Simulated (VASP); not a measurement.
# GaP (R3m) in VASP: a series of runs

Runs on GaP. Level: PBE. Tasks: single point.

Everything below comes from runs of VASP 6.6.1. Logs are shortened: lines on timing, memory, paths and dates and some standing lists are left out, and cuts for length are marked.

**1. The cell of the first run**

It takes space group R3m (No. 160, trigonal). Conventional cell: a = 3.700 Å, b = 3.700 Å, c = 9.614 Å, α = 90.00°, β = 90.00°, γ = 120.00°. Ga (site symmetry 3m) has 4 P at 2.30 to 2.35 Å within 3.0 Å. Within 3.0 Å of P (site symmetry 3m) lie 4 Ga at 2.30 to 2.35 Å.

**2. Single point, PBE (epitaxial 111 strain -4.0%)**

The input, INCAR:

```
PREC = Accurate
ENCUT = 500
EDIFF = 1E-6
ISMEAR = 0
SIGMA = 0.01
LREAL = False
LASPH = True
NELM = 120
ALGO = Normal
ISIF = 2
LWAVE = False
LCHARG = False
GGA = PE
NBANDS = 16
GGA_COMPAT = False
```

The input, KPOINTS:

```
Automatic mesh
0
Gamma
  4 4 4
```

The input, POSCAR:

```
GaP
1.0
    0.1058922106      2.7222755265      2.7222755265
    2.7222755265      0.1058922106      2.7222755265
    2.7222755265      2.7222755265      0.1058922106
Ga P
1 1
Direct
    0.0028699231      0.0028699231      0.0028699231
    0.2471300769      0.2471300769      0.2471300769
```

Potentials or basis: VASP PAW PBE potentials, release 64 (Ga_d, P).

The run is started by

```bash
> cat potpaw_PBE.64/Ga_d/POTCAR potpaw_PBE.64/P/POTCAR > POTCAR
> mpirun -np 1 vasp_std > vasp.out
```

OUTCAR:

```text
PREC = Accurate
   ENCUT = 500
   EDIFF = 1E-6
   ISMEAR = 0
   LREAL = False
   LASPH = True
   NELM = 120
   ISIF = 2
   GGA = PE

 ion  position               nearest neighbor table
   1  0.003  0.003  0.003-   2 2.30   2 2.30   2 2.30   2 2.35
   2  0.247  0.247  0.247-   1 2.30   1 2.30   1 2.30   1 2.35

  LATTYP: Found a trigonal (rhomboedric) cell.
 ALAT       =     3.8513349951
 COS(alpha) =     0.5384910259

  Lattice vectors:

 A1 = (   0.1058922106,   2.7222755265,   2.7222755265)
 A2 = (   2.7222755265,   0.1058922106,   2.7222755265)
 A3 = (   2.7222755265,   2.7222755265,   0.1058922106)

Analysis of symmetry for initial positions (statically):
=====================================================================
 Subroutine PRICEL returns:
 Original cell was already a primitive cell.

 Routine SETGRP: Setting up the symmetry group for a
 trigonal (rhombohedral) supercell.

 Subroutine GETGRP returns: Found  6 space group operations
 (whereof  6 operations were pure point group operations)
 out of a pool of 12 trial point group operations.

The static configuration has the point symmetry C_3v.

Analysis of symmetry for dynamics (positions and initial velocities):
=====================================================================
 Subroutine PRICEL returns:
 Original cell was already a primitive cell.

 Routine SETGRP: Setting up the symmetry group for a
 trigonal (rhombohedral) supercell.

 Subroutine GETGRP returns: Found  6 space group operations
 (whereof  6 operations were pure point group operations)
 out of a pool of 12 trial point group operations.

The dynamic configuration has the point symmetry C_3v.

 Subroutine INISYM returns: Found  6 space group operations
 (whereof  6 operations are pure point group operations),
 and found     1 'primitive' translations

----------------------------------------------------------------------------------------

                                     Primitive cell

  volume of cell :      37.9953

  direct lattice vectors                    reciprocal lattice vectors
     0.105892211  2.722275526  2.722275526    -0.194749398  0.187457595  0.187457595
     2.722275526  0.105892211  2.722275526     0.187457595 -0.194749398  0.187457595
     2.722275526  2.722275526  0.105892211     0.187457595  0.187457595 -0.194749398

  length of vectors
     3.851334995  3.851334995  3.851334995     0.328949886  0.328949886  0.328949886

  position of ions in fractional coordinates (direct lattice)
     0.002869923  0.002869923  0.002869923
     0.247130077  0.247130077  0.247130077

  ion indices of the primitive-cell ions
   primitive index   ion index
                 1           1
                 2           2

----------------------------------------------------------------------------------------

 KPOINTS: Automatic mesh

Automatic generation of k-mesh.
 Grid dimensions read from file:
 generate k-points for:    4    4    4

 Generating k-lattice:

  Cartesian coordinates                     Fractional coordinates (reciprocal lattice)
    -0.048687350  0.046864399  0.046864399     0.250000000 -0.000000000 -0.000000000
     0.046864399 -0.048687350  0.046864399    -0.000000000  0.250000000 -0.000000000
     0.046864399  0.046864399 -0.048687350    -0.000000000 -0.000000000  0.250000000

  Length of vectors
     0.082237472  0.082237472  0.082237472

  Shift w.r.t. Gamma in fractional coordinates (k-lattice)
     0.000000000  0.000000000  0.000000000

 Subroutine IBZKPT returns following result:
 ===========================================

 Found     13 irreducible k-points:

 Following reciprocal coordinates:
            Coordinates               Weight
  0.000000  0.000000  0.000000      1.000000
  0.250000  0.000000  0.000000      6.000000
  0.500000  0.000000  0.000000      3.000000
  0.250000  0.250000 -0.000000      6.000000
  0.500000  0.250000 -0.000000     12.000000
 -0.250000  0.250000  0.000000      6.000000
  0.500000  0.500000 -0.000000      3.000000
  0.250000  0.250000  0.250000      2.000000
  0.500000  0.250000  0.250000      6.000000
 -0.250000  0.250000  0.250000      6.000000
  0.500000  0.500000  0.250000      6.000000
 -0.250000  0.500000  0.250000      6.000000
  0.500000  0.500000  0.500000      1.000000
   k-points           NKPTS =     13   k-points in BZ     NKDIM =     13   number of bands    NBANDS=     16
   number of dos      NEDOS =    301   number of ions     NIONS =      2
   total plane-waves  NPLWV =  21952
   dimension x,y,z NGX =    28 NGY =   28 NGZ =   28
   dimension x,y,z NGXF=    56 NGYF=   56 NGZF=   56
   ions per type =               1   1
   NGX,Y,Z   is equivalent  to a cutoff of  12.09, 12.09, 12.09 a.u.
   NGXF,Y,Z  is equivalent  to a cutoff of  24.17, 24.17, 24.17 a.u.
 SYSTEM =  unknown system
   PREC   = accura    normal or accurate (medium, high low for compatibility)
   ISTART =      0    job   : 0-new  1-cont  2-samecut
   ICHARG =      2    charge: 1-file 2-atom 10-const
   ISPIN  =      1    spin polarized calculation?
   LNONCOLLINEAR =      F non collinear calculations
   LSORBIT =      F    spin-orbit coupling
   LASPH  =      T    aspherical Exc in radial PAW
   ENCUT  =  500.0 eV  36.75 Ry    6.06 a.u.   7.02  7.02  7.02*2*pi/ulx,y,z
   NELM   =    120;   NELMIN=  2; NELMDL= -5     # of ELM steps
   EDIFF  = 0.1E-05   stopping-criterion for ELM
   LREAL  =      F    real-space projection
   EDIFFG = 0.1E-04   stopping-criterion for IOM
   NSW    =      0    number of steps for IOM
   IBRION =     -1    ionic relax: 0-MD 1-quasi-New 2-CG
   NFREE  =      0    steps in history (QN), initial steepest desc. (CG)
   ISIF   =      2    stress and relaxation
   ISYM   =      2    0-nonsym 1-usesym 2-fastsym
   POTIM  = 0.5000    time-step for ionic-motion
   TEBEG  =    0.0;   TEEND  =   0.0 temperature during run
   PSTRESS=    0.0 pullay stress
   NELECT =      18.0000    total number of electrons
   NUPDOWN=      -1.0000    fix difference up-down
   EMIN   =  10.00;   EMAX   =-10.00  energy-range for DOS
   EFERMI =   0.00;   METHOD = LEGACY
   ISMEAR =     0;   SIGMA  =   0.01  broadening in eV -4-tet -1-fermi 0-gaus
   EFERMI_NEDOS =   21; number of points for ismear=-14 and -15
   IALGO  =     38    algorithm
   IMIX   =      4    mixing-type and parameters
     AMIX     =   0.40;   BMIX     =  1.00
     AMIX_MAG =   1.60;   BMIX_MAG =  1.00
  volume/ion in A,a.u.               =      19.00       128.20
  Fermi-wavevector in a.u.,A,eV,Ry     =   1.276210  2.411687 22.159977  1.628712
  Thomas-Fermi vector in A             =   2.408879
   LORBIT       =      0    0 simple, 1 ext, 2 COOP (PROOUT), +10 PAW based schemes
   GGA     = PE    functional components
   LHFCALC =     F    Hartree Fock is set to
   AEXX    =    0.0000 exact exchange contribution
   IVDW    =     0    specifies the selected vdW correction
   LEPSILON=     F    determine dielectric tensor
   LRPA    =     F    only Hartree local field effects (RPA)
 non-spin polarized calculation
 Gauss-broadening in eV      SIGMA  =   0.01
  energy-cutoff  :      500.00
  volume of cell :       38.00
 maximum number of plane-waves:       990
   NGX = 15   NGY = 15   NGZ = 15

 number of electron      18.0000002 magnetization

 Free energy of the ion-electron system (eV)
  ---------------------------------------------------
  ext. energy  EPLUGINS =         0.00000000
  ---------------------------------------------------
  free energy    TOTEN  =        -8.84231749 eV

  energy without entropy =       -8.84231749  energy(sigma->0) =       -8.84231749

 E-fermi :   5.6129     XC(G=0): -10.1072

 val. band max:        5.5687953871   @ k =   0.0000   0.0000   0.0000
 cond. band min:       6.6170488205   @ k =   0.5000   0.5000  -0.0000
 fundamental gap:      1.0482534333
 Fermi energy:         5.6128579410

 k-point     1 :       0.0000    0.0000    0.0000
  band No.  band energies     occupation
      1      -9.3505      2.00000
      2      -9.3505      2.00000
      3      -9.3494      2.00000
      4      -9.2320      2.00000
      5      -9.2320      2.00000
      6      -7.6220      2.00000
[... 8 lines left out ...]
     15      15.2415      0.00000
     16      15.2415      0.00000

 k-point     2 :       0.2500    0.0000    0.0000
  band No.  band energies     occupation
      1      -9.4117      2.00000
      2      -9.3316      2.00000
      3      -9.3299      2.00000
      4      -9.2330      2.00000
      5      -9.2278      2.00000
      6      -6.7469      2.00000
[... 8 lines left out ...]
     15      14.6733      0.00000
     16      15.4064      0.00000

 k-point     3 :       0.5000    0.0000    0.0000
  band No.  band energies     occupation
      1      -9.4609      2.00000
      2      -9.3201      2.00000
      3      -9.3178      2.00000
      4      -9.2266      2.00000
      5      -9.2159      2.00000
      6      -5.2349      2.00000
[... 8 lines left out ...]
     15      16.8161      0.00000
     16      17.8645      0.00000

 k-point     4 :       0.2500    0.2500   -0.0000
  band No.  band energies     occupation
      1      -9.4343      2.00000
      2      -9.3139      2.00000
      3      -9.3085      2.00000
      4      -9.2532      2.00000
      5      -9.2184      2.00000
      6      -6.4947      2.00000
[... 8 lines left out ...]
     15      16.2176      0.00000
     16      18.5151      0.00000
[... 115 lines left out ...]
 k-point    11 :       0.5000    0.5000    0.2500
  band No.  band energies     occupation
      1      -9.4569      2.00000
      2      -9.3005      2.00000
      3      -9.2974      2.00000
      4      -9.2525      2.00000
      5      -9.2183      2.00000
      6      -5.1586      2.00000
[... 8 lines left out ...]
     15      17.0034      0.00000
     16      18.7530      0.00000

 k-point    12 :      -0.2500    0.5000    0.2500
  band No.  band energies     occupation
      1      -9.4706      2.00000
      2      -9.3045      2.00000
      3      -9.2776      2.00000
      4      -9.2508      2.00000
      5      -9.2206      2.00000
      6      -4.2218      2.00000
[... 8 lines left out ...]
     15      17.3831      0.00000
     16      19.5475      0.00000

 k-point    13 :       0.5000    0.5000    0.5000
  band No.  band energies     occupation
      1      -9.4319      2.00000
      2      -9.3248      2.00000
      3      -9.3248      2.00000
      4      -9.2259      2.00000
      5      -9.2259      2.00000
      6      -5.6035      2.00000
[... 8 lines left out ...]
     15      17.0579      0.00000
     16      17.0579      0.00000

------------------------ aborting loop because EDIFF is reached ----------------------------------------

  FORCE on cell =-STRESS in cart. coord.  units (eV):
  Direction    XX          YY          ZZ          XY          YZ          ZX
  --------------------------------------------------------------------------------------
  -------------------------------------------------------------------------------------
  Total        2.2160985      2.2160985      2.2160985     -0.7063619     -0.7063619     -0.7063619
  in kB       93.4478315     93.4478315     93.4478315    -29.7856734    -29.7856734    -29.7856734
  external PRESSURE =      93.4478315 kB  Pullay stress =       0.0000000 kB

 VOLUME and BASIS-vectors are now :
 -----------------------------------------------------------------------------
  energy-cutoff  :      500.00
  volume of cell :       38.00
      direct lattice vectors                 reciprocal lattice vectors
     0.105892211  2.722275526  2.722275526    -0.194749398  0.187457595  0.187457595
     2.722275526  0.105892211  2.722275526     0.187457595 -0.194749398  0.187457595
     2.722275526  2.722275526  0.105892211     0.187457595  0.187457595 -0.194749398

 POSITION                                       TOTAL-FORCE (eV/Angst)
 -----------------------------------------------------------------------------------
      0.01593      0.01593      0.01593         0.004722      0.004722      0.004722
      1.37168      1.37168      1.37168        -0.004722     -0.004722     -0.004722
 -----------------------------------------------------------------------------------
    total drift:                                0.000036      0.000036      0.000037

  FREE ENERGIE OF THE ION-ELECTRON SYSTEM (eV)
  ---------------------------------------------------
  free  energy   TOTEN  =        -8.8423174911 eV

  energy  without entropy=       -8.8423174911  energy(sigma->0) =       -8.84231749
```

Run time: 8.4 s. Hardware: 1 thread of AMD EPYC 9R45 (Zen 5), shared host; peak memory 0.12 GiB.

What came out:

```
Free energy            : -8.8423 eV
Pressure               : 9.3 GPa
Largest force          : 0.008 eV/Å
Band gap on the k mesh : 1.05 eV, indirect (least direct gap 1.82 eV)
```

Forces on the atoms (eV/Å):
```
Ga   0.005  0.005  0.005
P   -0.005 -0.005 -0.005
```

Caveat: the k points lie up to 0.52 Å⁻¹ apart; the cell differs from its parent crystal (epitaxial 111 strain -4.0%).

**3. Single point, PBE (epitaxial 111 strain -4.0%)**

The input, INCAR:

```
SYSTEM = GaP
PREC = Accurate ; ENCUT = 500
EDIFF = 1E-6 ; ISMEAR = -1
SIGMA = 0.02 ; LREAL = .False.
LASPH = .True. ; NELM = 120
ALGO = Normal ; ISIF = 2
LWAVE = .False. ; LCHARG = .False.
GGA = PE ; NBANDS = 16
GGA_COMPAT = .False.
```

The input, KPOINTS:

```
Automatic mesh
0
Gamma
  8 8 8
  0 0 0
```

POSCAR is that of step 2.

Potentials or basis: VASP PAW PBE potentials, release 64 (Ga_d, P).

The run is started by

```bash
> cat potpaw_PBE.64/Ga_d/POTCAR potpaw_PBE.64/P/POTCAR > POTCAR
> mpirun -np 1 vasp_std > vasp.out
```

Wall time 30 s (1 thread of AMD EPYC 9R45 (Zen 5), shared host); peak memory 0.14 GiB.

It converged, with:

```
Free energy            : -8.9904 eV
Pressure               : 8.8 GPa
Largest force          : 0.035 eV/Å
Band gap on the k mesh : 1.08 eV, indirect (least direct gap 1.84 eV)
```

Forces on the atoms (eV/Å):
```
Ga   0.020  0.020  0.020
P   -0.020 -0.020 -0.020
```

Stress tensor (GPa, compression positive):
```
 8.78 -2.99 -2.99
-2.99  8.78 -2.99
-2.99 -2.99  8.78
```

Levels at points of the mesh, in eV from the valence-band top:
```
           k point  band 6  band 7  band 8  band 9  band 10  band 11  band 12  band 13
(0.00, 0.00, 0.00)  -13.18   -0.58    0.00    0.00     1.84     3.55     3.93     3.93
(0.50, 0.00, 0.00)  -10.80   -7.15   -1.66   -1.34     1.44     4.31     4.53     8.06
(0.50, 0.50, 0.00)   -9.91   -7.25   -3.34   -2.83     1.08     1.80    10.58    10.64
(0.50, 0.50, 0.50)  -11.17   -7.35   -1.08   -1.08     2.31     4.83     4.83     8.46
```

Caveat: the cell differs from its parent crystal (epitaxial 111 strain -4.0%). A k mesh can miss the band edges.
